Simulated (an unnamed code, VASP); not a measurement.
One calculation of Sb, two programs

Contents of POSCAR:

```
Sb
1.0
    3.1620977603      0.0821324094      0.0821324094
    0.0821324094      3.1620977603      0.0821324094
    0.0821324094      0.0821324094      3.1620977603
Sb
1
Direct
    0.0000000000      0.0000000000      0.0000000000
```

INCAR.step1

```
ALGO     = Normal         # electronic algorithm
EDIFF    = 1E-5           # SCF threshold, eV
ENCUT    = 550            # plane-wave cutoff, eV
GGA      = PE             # functional
GGA_COMPAT= F            
ISMEAR   = 0              # smearing method
LASPH    = T              # aspherical terms in the spheres
LCHARG   = F              # write CHGCAR
LREAL    = F              # projectors in reciprocal space
LWAVE    = T              # write WAVECAR
NBANDS   = 8              # bands
NELM     = 120            # most SCF steps
PREC     = Accurate       # precision mode
SIGMA    = 0.15           # smearing width, eV
```

The input INCAR.step2:

```
ALGO     = Normal         # electronic algorithm
EDIFF    = 1E-6           # SCF threshold, eV
ENCUT    = 550            # plane-wave cutoff, eV
GGA_COMPAT= F            
ISIF     = 2              # what is computed and relaxed
ISMEAR   = 0              # smearing method
ISTART   = 1            
LASPH    = T              # aspherical terms in the spheres
LCHARG   = F              # write CHGCAR
LMIXTAU  = T            
LREAL    = F              # projectors in reciprocal space
LWAVE    = F              # write WAVECAR
METAGGA  = R2SCAN         # meta-GGA
NBANDS   = 8              # bands
NELM     = 120            # most SCF steps
PREC     = Accurate       # precision mode
SIGMA    = 0.15           # smearing width, eV
```

File KPOINTS:

```
k-points
0
Gamma
  16 16 16
```

Input for the unnamed code:

```yaml
crystal:
  lattice:
    - [3.1620977603, 0.0821324094, 0.0821324094]
    - [0.0821324094, 3.1620977603, 0.0821324094]
    - [0.0821324094, 0.0821324094, 3.1620977603]
  atoms:
    - { symbol: Sb, position: [0.0, 0.0, 0.0] }
basis:
  ecutwfc: 500
kpoints:
  mp_grid: { grid: [16, 16, 16] }
hamiltonian:
  xc: r2scan
scf:
  occupations: { method: gaussian, width: 0.15 }
output:
  forces: true
  stress: true
  eigenvalues: true
```

Alike in both runs: task single point; functional r2SCAN; k mesh 16 × 16 × 16; occupations gaussian, width 0.15 eV; no spin polarisation.

```csv
,VASP,unnamed code
version,VASP 6.6.1,unnamed code
potentials or method,"VASP PAW PBE potentials, release 64 (Sb)","scalar-relativistic, plane waves, PAW"
plane-wave cutoff (eV),550,500
valence electrons in the cell,5,15
```

|  | VASP | unnamed code | unnamed code less VASP |
| --- | --- | --- | --- |
| gap on the k mesh at the Fermi level (eV) | none | none | - |
| pressure (GPa) | -3.8 | -3.8 | +0.02 |
| traceless stress, the component that is largest in VASP (GPa) | -1.01 | -1.02 | -0.005 |

VASP's potentials were made for PBE, not for r2SCAN. A gap of «none» marks a metal or a gap that the smearing closes. With one functional, cell and mesh, what is left measures potentials, basis and numerics. VASP's potentials hold 5 valence electrons a cell and the unnamed code's 15, so a difference there can come from the potentials and not from the codes.

Neither program's run includes spin-orbit coupling.

How long it took:

- unnamed code: 13 s of wall time on 1 thread of a virtual AMD Turin (Zen 5), started by `dft run input.yaml --threads 1 --pin off --max-ram 2560MiB --backend cpu --events-out ev --progress --plain --runs-dir out`.

Each run was timed once on a shared host, so it is rough. A run may also have computed things that aren't shown. The unnamed code was a development build. These times show the scale of the cost.
